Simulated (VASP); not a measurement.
A run of VASP 6.6.1 is set up as follows.

The input INCAR:

```
PREC = Accurate
ENCUT = 520
EDIFF = 1E-6
ISMEAR = 0
SIGMA = 0.05
LREAL = False
LASPH = True
NELM = 60
ALGO = Normal
ISIF = 2
LWAVE = False
LCHARG = False
GGA = PS
NBANDS = 30
```

Contents of KPOINTS:

```
regular mesh
0
Gamma
  6 6 6
```

Contents of POSCAR:

```
CsPbCl3
1.0
    3.9732055433      2.1722889723      3.1577727145
   -3.9732055433      2.1722889723      3.1577727145
    0.0000000000     -4.7095048976      3.4158399847
Cs Pb Cl
1 1 3
Direct
    0.5000000000      0.5000000000      0.5000000000
    0.0000000000      0.0000000000      0.0000000000
    0.5000000000      0.0001652038      0.9998347962
    0.0001652038      0.9998347962      0.5000000000
    0.9998347962      0.5000000000      0.0001652038
```

Potentials or basis: VASP PAW PBE potentials, release 64 (Cs_sv, Pb_d, Cl).

The run is started by

```bash
$ cat potpaw_PBE.64/Cs_sv/POTCAR potpaw_PBE.64/Pb_d/POTCAR potpaw_PBE.64/Cl/POTCAR > POTCAR
$ mpirun -np 1 vasp_std > vasp.out
```

(1) Estimate the pressure.

(2) What does it give for the band gap on the k mesh?

Answers

(1) 0.1 GPa.

(2) 1.55 eV.

Caveat: the cell differs from its parent crystal (strain -0.0750 x Voigt [0, 0, 0, 1, 0, 0]); the PAW data sets were made with another functional, which shifts forces and pressure a little; spin-orbit coupling is left out, which moves the levels of the heavy elements.

Run time: the PBEsol single point behind this (5 atoms in its input) took 3.8 min on one MPI rank of Intel Xeon Platinum 8488C (Sapphire Rapids). The host was shared with other jobs, which can slow a run.
